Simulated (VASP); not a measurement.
# MgCd2S3 (I4mm) in VASP: single point with PBE

Aim: the single point of MgCd2S3 with PBE.

Program: VASP 6.6.1. These are calculated values, not measurements. Logs are shortened: lines on timing, memory, paths and dates and some standing lists are left out, and cuts for length are marked.

**1. The cell of the first run**

Symmetry: I4mm, No. 107, tetragonal system. Conventional cell: a = 5.346 Å, b = 5.346 Å, c = 10.199 Å, α = 90.00°, β = 90.00°, γ = 90.00°. Within 3.2 Å of Mg (site symmetry 4mm) lie 5 S at 2.42 to 2.68 Å. Within 3.4 Å of Cd (site symmetry 2mm) lie 4 S at 2.55 to 2.67 Å. S (site symmetry 2mm) has 2 Cd at 2.55 Å and 2 Mg at 2.68 Å within 3.4 Å. S (site symmetry 4mm) has 1 Mg at 2.42 Å and 4 Cd at 2.67 Å within 3.2 Å.

The cell was generated, and may not be a known phase.

**2. Single point, PBE**

Input file INCAR:

```
SYSTEM = MgCd2S3
  ALGO = Normal
  EDIFF = 1E-6
  ENCUT = 600
  GGA = PE
  GGA_COMPAT = .FALSE.
  ISIF = 2
  ISMEAR = 0
  LASPH = .TRUE.
  LCHARG = .FALSE.
  LREAL = .FALSE.
  LWAVE = .FALSE.
  NBANDS = 31
  NELM = 120
  PREC = Accurate
  SIGMA = 0.15
```

Input file KPOINTS:

```
k-points
0
G
  3 3 3
  0 0 0
```

Input file POSCAR:

```
MgCd2S3
1.0
   -2.6730397586      2.6730397586      5.0993753810
    2.6730397586     -2.6730397586      5.0993753810
    2.6730397586      2.6730397586     -5.0993753810
Mg Cd S
1 2 3
Direct
    0.3378392833      0.3378392833      0.0000000000
    0.5680474855      0.0680474855      0.5000000000
    0.0680474855      0.5680474855      0.5000000000
    0.8184407751      0.3184407751      0.5000000000
    0.3184407751      0.8184407751      0.5000000000
    0.5749967656      0.5749967656      0.0000000000
```

Potentials or basis: VASP PAW PBE potentials, release 64 (Mg, Cd, S).

Launch:

```sh
cat potpaw_PBE.64/Mg/POTCAR potpaw_PBE.64/Cd/POTCAR potpaw_PBE.64/S/POTCAR > POTCAR
mpirun -np 1 vasp_std > vasp.out
```

OUTCAR:

```text
SYSTEM = MgCd2S3
   EDIFF = 1E-6
   ENCUT = 600
   GGA = PE
   ISIF = 2
   ISMEAR = 0
   LASPH = .TRUE.
   LREAL = .FALSE.
   NELM = 120
   PREC = Accurate

 ion  position               nearest neighbor table
   1  0.338  0.338  0.000-   6 2.42   5 2.68   4 2.68   5 2.68   4 2.68   2 3.56   3 3.56   2 3.56
                             3 3.56
   2  0.568  0.068  0.500-   5 2.55   4 2.55   6 2.67   6 2.67   1 3.56   1 3.56   3 3.78   3 3.78
                             3 3.78   3 3.78
   3  0.068  0.568  0.500-   4 2.55   5 2.55   6 2.67   6 2.67   1 3.56   1 3.56   2 3.78   2 3.78
                             2 3.78   2 3.78
   4  0.818  0.318  0.500-   3 2.55   2 2.55   1 2.68   1 2.68
   5  0.318  0.818  0.500-   2 2.55   3 2.55   1 2.68   1 2.68
   6  0.575  0.575  0.000-   1 2.42   2 2.67   3 2.67   2 2.67   3 2.67

  LATTYP: Found a body centered tetragonal cell.
 ALAT       =     5.3460795172
 C/A-ratio  =     1.9077065220

  Lattice vectors:

 A1 = (  -2.6730397586,   2.6730397586,   5.0993753810)
 A2 = (   2.6730397586,  -2.6730397586,   5.0993753810)
 A3 = (   2.6730397586,   2.6730397586,  -5.0993753810)

Analysis of symmetry for initial positions (statically):
=====================================================================
 Subroutine PRICEL returns:
 Original cell was already a primitive cell.

 Routine SETGRP: Setting up the symmetry group for a
 body centered tetragonal supercell.

 Subroutine GETGRP returns: Found  8 space group operations
 (whereof  8 operations were pure point group operations)
 out of a pool of 16 trial point group operations.

The static configuration has the point symmetry C_4v.

Analysis of symmetry for dynamics (positions and initial velocities):
=====================================================================
 Subroutine PRICEL returns:
 Original cell was already a primitive cell.

 Routine SETGRP: Setting up the symmetry group for a
 body centered tetragonal supercell.

 Subroutine GETGRP returns: Found  8 space group operations
 (whereof  8 operations were pure point group operations)
 out of a pool of 16 trial point group operations.

The dynamic configuration has the point symmetry C_4v.

 Subroutine INISYM returns: Found  8 space group operations
 (whereof  8 operations are pure point group operations),
 and found     1 'primitive' translations

----------------------------------------------------------------------------------------

                                     Primitive cell

  volume of cell :     145.7430

  direct lattice vectors                    reciprocal lattice vectors
[... 82 lines left out ...]
   ISIF   =      2    stress and relaxation
   ISYM   =      2    0-nonsym 1-usesym 2-fastsym
   POTIM  = 0.5000    time-step for ionic-motion
   TEBEG  =    0.0;   TEEND  =   0.0 temperature during run
   PSTRESS=    0.0 pullay stress
   NELECT =      44.0000    total number of electrons
   NUPDOWN=      -1.0000    fix difference up-down
   EMIN   =  10.00;   EMAX   =-10.00  energy-range for DOS
   EFERMI =   0.00;   METHOD = LEGACY
   ISMEAR =     0;   SIGMA  =   0.15  broadening in eV -4-tet -1-fermi 0-gaus
   EFERMI_NEDOS =   21; number of points for ismear=-14 and -15
   IALGO  =     38    algorithm
   IMIX   =      4    mixing-type and parameters
     AMIX     =   0.40;   BMIX     =  1.00
     AMIX_MAG =   1.60;   BMIX_MAG =  1.00
  volume/ion in A,a.u.               =      24.29       163.92
  Fermi-wavevector in a.u.,A,eV,Ry     =   1.098238  2.075369 16.410349  1.206127
  Thomas-Fermi vector in A             =   2.234612
   LORBIT       =      0    0 simple, 1 ext, 2 COOP (PROOUT), +10 PAW based schemes
   GGA     = PE    functional components
   LHFCALC =     F    Hartree Fock is set to
   AEXX    =    0.0000 exact exchange contribution
   IVDW    =     0    specifies the selected vdW correction
   LEPSILON=     F    determine dielectric tensor
   LRPA    =     F    only Hartree local field effects (RPA)
 non-spin polarized calculation
 Gauss-broadening in eV      SIGMA  =   0.15
  energy-cutoff  :      600.00
  volume of cell :      145.74
 maximum number of plane-waves:      4872
 NGX is ok and might be reduce to    54

 number of electron      44.0000000 magnetization

 Free energy of the ion-electron system (eV)
  ---------------------------------------------------
  ext. energy  EPLUGINS =         0.00000000
  ---------------------------------------------------
  free energy    TOTEN  =       -17.87736806 eV

  energy without entropy =      -17.86292856  energy(sigma->0) =      -17.87014831

 E-fermi :   2.1845     XC(G=0):  -8.9759

 val. band max:        2.0414143790   @ k =   0.3333   0.3333   0.0000
 cond. band min:       2.8732526297   @ k =   0.3333   0.0000   0.0000
 fundamental gap:      0.8318382507
 Fermi energy:         2.1844869759

 k-point     1 :       0.0000    0.0000    0.0000
  band No.  band energies     occupation
      1     -10.9339      2.00000
      2      -9.9578      2.00000
      3      -9.1659      2.00000
      4      -6.7489      2.00000
      5      -6.6060      2.00000
      6      -6.4607      2.00000
[... 193 lines left out ...]
     30       8.8173      0.00000
     31       8.8182      0.00000

------------------------ aborting loop because EDIFF is reached ----------------------------------------

  FORCE on cell =-STRESS in cart. coord.  units (eV):
  Direction    XX          YY          ZZ          XY          YZ          ZX
  --------------------------------------------------------------------------------------
  -------------------------------------------------------------------------------------
  Total        0.1042288      0.1042288      0.2896018      0.0000000     -0.0000000      0.0000000
  in kB        1.1458043      1.1458043      3.1836406      0.0000000     -0.0000000      0.0000000
  external PRESSURE =       1.8250831 kB  Pullay stress =       0.0000000 kB

 VOLUME and BASIS-vectors are now :
 -----------------------------------------------------------------------------
  energy-cutoff  :      600.00
  volume of cell :      145.74
      direct lattice vectors                 reciprocal lattice vectors
    -2.673039759  2.673039759  5.099375381     0.000000000  0.187052960  0.098051224
     2.673039759 -2.673039759  5.099375381     0.187052960  0.000000000  0.098051224
     2.673039759  2.673039759 -5.099375381     0.187052960  0.187052960  0.000000000

 POSITION                                       TOTAL-FORCE (eV/Angst)
 -----------------------------------------------------------------------------------
      0.00000      0.00000      3.44554         0.000000      0.000000     -0.013945
      0.00000      2.67304      0.69400         0.000000     -0.000000     -0.011747
      2.67304      0.00000      0.69400        -0.000000      0.000000     -0.011747
      0.00000      2.67304      3.24770        -0.000000     -0.000000      0.015096
      2.67304      0.00000      3.24770         0.000000      0.000000      0.015096
      0.00000      0.00000      5.86425        -0.000000     -0.000000      0.007248
 -----------------------------------------------------------------------------------
    total drift:                                0.000000      0.000000     -0.000779

  FREE ENERGIE OF THE ION-ELECTRON SYSTEM (eV)
  ---------------------------------------------------
  free  energy   TOTEN  =       -17.8773680649 eV

  energy  without entropy=      -17.8629285576  energy(sigma->0) =      -17.87014831
```

OSZICAR:

```text
N       E                     dE             d eps       ncg     rms          rms(c)
DAV:   1     0.299724467558E+03    0.29972E+03   -0.21537E+04   372   0.140E+03
DAV:   2     0.112245323421E+01   -0.29860E+03   -0.28430E+03   414   0.309E+02
DAV:   3    -0.205008187239E+02   -0.21623E+02   -0.21414E+02   449   0.804E+01
DAV:   4    -0.208245665263E+02   -0.32375E+00   -0.32350E+00   442   0.980E+00
DAV:   5    -0.208311759059E+02   -0.66094E-02   -0.66088E-02   480   0.138E+00    0.116E+01
DAV:   6    -0.181161954067E+02    0.27150E+01   -0.50721E+00   474   0.179E+01    0.960E+00
DAV:   7    -0.179189013097E+02    0.19729E+00   -0.17004E+00   449   0.585E+00    0.525E+00
DAV:   8    -0.178875969226E+02    0.31304E-01   -0.24193E-01   450   0.379E+00    0.731E-01
DAV:   9    -0.178766022477E+02    0.10995E-01   -0.64040E-02   450   0.218E+00    0.266E-01
DAV:  10    -0.178769897379E+02   -0.38749E-03   -0.60483E-03   442   0.582E-01    0.180E-01
DAV:  11    -0.178773786358E+02   -0.38890E-03   -0.10425E-03   442   0.161E-01    0.911E-02
DAV:  12    -0.178773522786E+02    0.26357E-04   -0.33157E-04   442   0.791E-02    0.235E-02
DAV:  13    -0.178773675594E+02   -0.15281E-04   -0.39890E-05   435   0.336E-02    0.157E-02
DAV:  14    -0.178773680649E+02   -0.50546E-06   -0.20739E-06   393   0.822E-03
   1 F= -.17877368E+02 E0= -.17870148E+02  d E =-.144395E-01
```

stdout:

```text
POSCAR found type information on POSCAR MgCdS
 POSCAR found :  3 types and       6 ions
 scaLAPACK will be used
 LDA part: xc-table for (Slater+PW92), standard interpolation
 POSCAR, INCAR and KPOINTS ok, starting setup
 FFT: planning ... GRIDC
 FFT: planning ... GRID_SOFT
 FFT: planning ... GRID
 WAVECAR not read
 entering main loop
```

Wall time 72 s (1 thread of Intel Xeon 8481C, shared host); peak memory 0.4 GiB.

What came out:

```
Free energy            : -17.8774 eV
Pressure               : 0.2 GPa
Largest force          : 0.015 eV/Å
Band gap on the k mesh : zero (bands 22 and 23 overlap by 0.45 eV)
```

Forces in eV/Å, atoms in the order of the input:
```
Mg   0.000  0.000 -0.014
Cd   0.000  0.000 -0.012
Cd   0.000  0.000 -0.012
S    0.000  0.000  0.015
S    0.000  0.000  0.015
S    0.000  0.000  0.007
```

Stress tensor (GPa, compression positive):
```
0.11 0.00 0.00
0.00 0.11 0.00
0.00 0.00 0.32
```

Caveat: the k points lie up to 0.44 Å⁻¹ apart; semilocal functionals underestimate gaps, and a narrow one can read as zero.

The gap in the log of VASP goes by the Fermi energy; the results here count the filled bands.